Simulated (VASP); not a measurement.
# Ni3Ge (Pm-3m) in VASP: single point with LDA

Aim: the single point of Ni3Ge with LDA.

Everything below comes from runs of VASP 6.6.1. Logs are shortened: lines on timing, memory, paths and dates and some standing lists are left out, and cuts for length are marked.

## Step 1: The cell of the first run

The structure is cubic, space group Pm-3m (No. 221). The conventional cell has a = 3.530 Å, b = 3.530 Å, c = 3.530 Å, α = 90.00°, β = 90.00°, γ = 90.00°. Ni (site symmetry 4/mmm) has 8 Ni at 2.50 Å and 4 Ge at 2.50 Å within 3.3 Å. Ge (site symmetry m-3m) has 12 Ni at 2.50 Å within 3.3 Å.

## Step 2: Single point, LDA, collinear spin, ferromagnetic start

The input, INCAR:

```
SYSTEM = Ni3Ge
PREC = Accurate ; ENCUT = 600
EDIFF = 1E-6 ; ISMEAR = -1
SIGMA = 0.05 ; LREAL = .FALSE.
LASPH = .TRUE. ; NELM = 200
ALGO = Normal ; ISIF = 2
LWAVE = .FALSE. ; LCHARG = .FALSE.
ISPIN = 2 ; MAGMOM = 1.2 1.2 1.2 0
LORBIT = 11 ; NUPDOWN = 3.6
LMAXMIX = 4 ; GGA = CA
NBANDS = 34 ; GGA_COMPAT = .FALSE.
```

The input, KPOINTS:

```
Automatic mesh
0
G
  8 8 8
  0 0 0
```

The input, POSCAR:

```
Ni3Ge
1.0
    3.5303341067      0.0000000000      0.0000000000
    0.0000000000      3.5303341067      0.0000000000
    0.0000000000      0.0000000000      3.5303341067
Ni Ge
3 1
Direct
    0.5000000000      0.0000000000      0.5000000000
    0.0000000000      0.5000000000      0.5000000000
    0.5000000000      0.5000000000      0.0000000000
    0.0000000000      0.0000000000      0.0000000000
```

Potentials or basis: VASP PAW LDA potentials, release 64 (Ni, Ge_d).

The run is started by

```
$ cat potpaw_LDA.64/Ni/POTCAR potpaw_LDA.64/Ge_d/POTCAR > POTCAR
$ mpirun -np 1 vasp_std > vasp.out
```

OUTCAR:

```text
SYSTEM = Ni3Ge
   PREC = Accurate
   ENCUT = 600
   EDIFF = 1E-6
   ISMEAR = -1
   LREAL = .FALSE.
   LASPH = .TRUE.
   NELM = 200
   ISIF = 2
   ISPIN = 2
   LORBIT = 11
   NUPDOWN = 3.6
   GGA = CA

 ion  position               nearest neighbor table
   1  0.500  0.000  0.500-   2 2.50   3 2.50   4 2.50   3 2.50   4 2.50   2 2.50   3 2.50   3 2.50
                             2 2.50   4 2.50   4 2.50   2 2.50
   2  0.000  0.500  0.500-   1 2.50   3 2.50   4 2.50   3 2.50   4 2.50   1 2.50   4 2.50   4 2.50
                             1 2.50   3 2.50   3 2.50   1 2.50
   3  0.500  0.500  0.000-   1 2.50   2 2.50   4 2.50   1 2.50   2 2.50   1 2.50   4 2.50   1 2.50
                             2 2.50   4 2.50   2 2.50   4 2.50
   4  0.000  0.000  0.000-   1 2.50   2 2.50   3 2.50   1 2.50   2 2.50   2 2.50   3 2.50   2 2.50
                             1 2.50   3 2.50   1 2.50   3 2.50

  LATTYP: Found a simple cubic cell.
 ALAT       =     3.5303341067

  Lattice vectors:

 A1 = (   3.5303341067,   0.0000000000,   0.0000000000)
 A2 = (   0.0000000000,   3.5303341067,   0.0000000000)
 A3 = (   0.0000000000,   0.0000000000,   3.5303341067)

Analysis of symmetry for initial positions (statically):
=====================================================================
 Subroutine PRICEL returns:
 Original cell was already a primitive cell.

 Routine SETGRP: Setting up the symmetry group for a
 simple cubic supercell.

 Subroutine GETGRP returns: Found 48 space group operations
 (whereof 48 operations were pure point group operations)
 out of a pool of 48 trial point group operations.

The static configuration has the point symmetry O_h .

Analysis of symmetry for dynamics (positions and initial velocities):
=====================================================================
 Subroutine PRICEL returns:
 Original cell was already a primitive cell.

 Routine SETGRP: Setting up the symmetry group for a
 simple cubic supercell.

 Subroutine GETGRP returns: Found 48 space group operations
 (whereof 48 operations were pure point group operations)
 out of a pool of 48 trial point group operations.

The dynamic configuration has the point symmetry O_h .

Analysis of structural, dynamic, and magnetic symmetry:
=====================================================================
 Subroutine PRICEL returns:
 Original cell was already a primitive cell.

 Routine SETGRP: Setting up the symmetry group for a
 simple cubic supercell.

 Subroutine GETGRP returns: Found 48 space group operations
 (whereof 48 operations were pure point group operations)
 out of a pool of 48 trial point group operations.

The overall configuration has the point symmetry O_h .

[... 132 lines left out ...]
   LRPA    =     F    only Hartree local field effects (RPA)
 spin polarized calculation
  energy-cutoff  :      600.00
  volume of cell :       44.00
 maximum number of plane-waves:      1492
   NGX = 15   NGY = 15   NGZ = 15

 number of electron      43.9999972 magnetization       3.5999998

 Free energy of the ion-electron system (eV)
  ---------------------------------------------------
  ext. energy  EPLUGINS =         0.00000000
  ---------------------------------------------------
  free energy    TOTEN  =       -24.39325960 eV

  energy without entropy =      -24.35081905  energy(sigma->0) =      -24.37203932

 E-fermi :   9.4406     XC(G=0): -13.8375

 val. band max:       11.8185592273   @ k =   0.5000   0.5000   0.2500
 cond. band min:       9.4582602532   @ k =   0.2500   0.1250   0.1250
 fundamental gap:     -2.3602989741
 Fermi energy:        11.8549136967

 spin component 1

 k-point     1 :       0.0000    0.0000    0.0000
  band No.  band energies     occupation
      1     -14.0838      1.00000
      2     -14.0838      1.00000
      3     -14.0708      1.00000
      4     -14.0708      1.00000
      5     -14.0708      1.00000
      6      -2.4303      1.00000
[... 877 lines left out ...]
     33      24.9498      0.00000
     34      27.1367      0.00000

 [... further k-points ...]

 spin component 2

 k-point     1 :       0.0000    0.0000    0.0000
  band No.  band energies     occupation
      1     -14.0196      1.00000
      2     -14.0196      1.00000
      3     -14.0054      1.00000
      4     -14.0054      1.00000
      5     -14.0054      1.00000
      6      -2.1302      1.00000
[... 877 lines left out ...]
     33      25.3409      0.00000
     34      27.5122      0.00000

 [... further k-points ...]

------------------------ aborting loop because EDIFF is reached ----------------------------------------

  FORCE on cell =-STRESS in cart. coord.  units (eV):
  Direction    XX          YY          ZZ          XY          YZ          ZX
  --------------------------------------------------------------------------------------
  -------------------------------------------------------------------------------------
  Total        1.2558197      1.2558197      1.2558197     -0.0000000     -0.0000000      0.0000000
  in kB       45.7288695     45.7288695     45.7288695     -0.0000000     -0.0000000      0.0000000
  external PRESSURE =      45.7288695 kB  Pullay stress =       0.0000000 kB

 VOLUME and BASIS-vectors are now :
 -----------------------------------------------------------------------------
  energy-cutoff  :      600.00
  volume of cell :       44.00
      direct lattice vectors                 reciprocal lattice vectors
     3.530334107  0.000000000  0.000000000     0.283259309  0.000000000  0.000000000
     0.000000000  3.530334107  0.000000000     0.000000000  0.283259309  0.000000000
     0.000000000  0.000000000  3.530334107     0.000000000  0.000000000  0.283259309

 POSITION                                       TOTAL-FORCE (eV/Angst)
 -----------------------------------------------------------------------------------
      1.76517      0.00000      1.76517         0.000000      0.000000      0.000000
      0.00000      1.76517      1.76517         0.000000      0.000000      0.000000
      1.76517      1.76517      0.00000         0.000000      0.000000      0.000000
      0.00000      0.00000      0.00000         0.000000      0.000000      0.000000
 -----------------------------------------------------------------------------------
    total drift:                                0.000000      0.000000      0.000000

  FREE ENERGIE OF THE ION-ELECTRON SYSTEM (eV)
  ---------------------------------------------------
  free  energy   TOTEN  =       -24.3932595999 eV

  energy  without entropy=      -24.3508190467  energy(sigma->0) =      -24.37203932

 total charge

# of ion       s       p       d       tot
------------------------------------------
    1        0.492   0.576   8.347   9.415
    2        0.492   0.576   8.347   9.415
    3        0.492   0.576   8.347   9.415
    4        1.102   1.335  10.132  12.569
--------------------------------------------------
tot          2.578   3.063  35.172  40.813

 magnetization (x)

# of ion       s       p       d       tot
------------------------------------------
    1        0.021   0.068   0.962   1.052
    2        0.021   0.068   0.962   1.052
    3        0.021   0.068   0.962   1.052
    4        0.064   0.185   0.015   0.263
--------------------------------------------------
tot          0.128   0.390   2.900   3.417
```

OSZICAR:

```text
N       E                     dE             d eps       ncg     rms          rms(c)
DAV:   1     0.337608883814E+03    0.33761E+03   -0.20707E+04  5484   0.314E+03
DAV:   2     0.185646917252E+02   -0.31904E+03   -0.29505E+03  4760   0.521E+02
DAV:   3    -0.267975386732E+02   -0.45362E+02   -0.43678E+02  4996   0.163E+02
DAV:   4    -0.283614368226E+02   -0.15639E+01   -0.15594E+01  5432   0.344E+01
DAV:   5    -0.283908123981E+02   -0.29376E-01   -0.29370E-01  6388   0.413E+00    0.203E+01
DAV:   6    -0.266263352982E+02    0.17645E+01   -0.25117E+01  5532   0.791E+01    0.164E+01
DAV:   7    -0.244622091854E+02    0.21641E+01   -0.72456E+00  5452   0.418E+01    0.525E+00
DAV:   8    -0.244266428878E+02    0.35566E-01   -0.23678E-01  5548   0.370E+00    0.291E+00
DAV:   9    -0.243972643432E+02    0.29379E-01   -0.18022E-02  6870   0.165E+00    0.692E-01
DAV:  10    -0.243941172315E+02    0.31471E-02   -0.28323E-03  6834   0.623E-01    0.268E-01
DAV:  11    -0.243933014759E+02    0.81576E-03   -0.88856E-04  6780   0.318E-01    0.730E-02
DAV:  12    -0.243932557743E+02    0.45702E-04   -0.74753E-05  6842   0.942E-02    0.428E-02
DAV:  13    -0.243932604676E+02   -0.46933E-05   -0.19701E-05  5190   0.412E-02    0.190E-02
DAV:  14    -0.243932595999E+02    0.86768E-06   -0.89960E-07  2874   0.124E-02
   1 F= -.24393260E+02 E0= -.24372039E+02  d E =-.424406E-01  mag=     3.6000
```

stdout:

```text
POSCAR found type information on POSCAR NiGe
 POSCAR found :  2 types and       4 ions
 scaLAPACK will be used
 LDA part: xc-table for (Slater(with rela. corr.)+CA(PZ))
 , standard interpolation
 POSCAR, INCAR and KPOINTS ok, starting setup
 FFT: planning ... GRIDC
 FFT: planning ... GRID_SOFT
 FFT: planning ... GRID
 WAVECAR not read
 entering main loop
```

Wall time 2.1 min (1 thread of Intel Xeon (Emerald Rapids), shared host); peak memory 0.22 GiB.

What came out:

```
Free energy                                           : -24.3933 eV
Pressure                                              : 4.6 GPa
Net moment                                            : 3.60 μB per cell
Site moments                                          : Ni +1.05; Ge +0.26 μB
Valence electrons inside the program's atomic spheres : Ni 9.41; Ge 12.57
```

Caveat: the cell stands under pressure; the total moment is fixed, so each spin has its own Fermi level and the state may be an excited one.
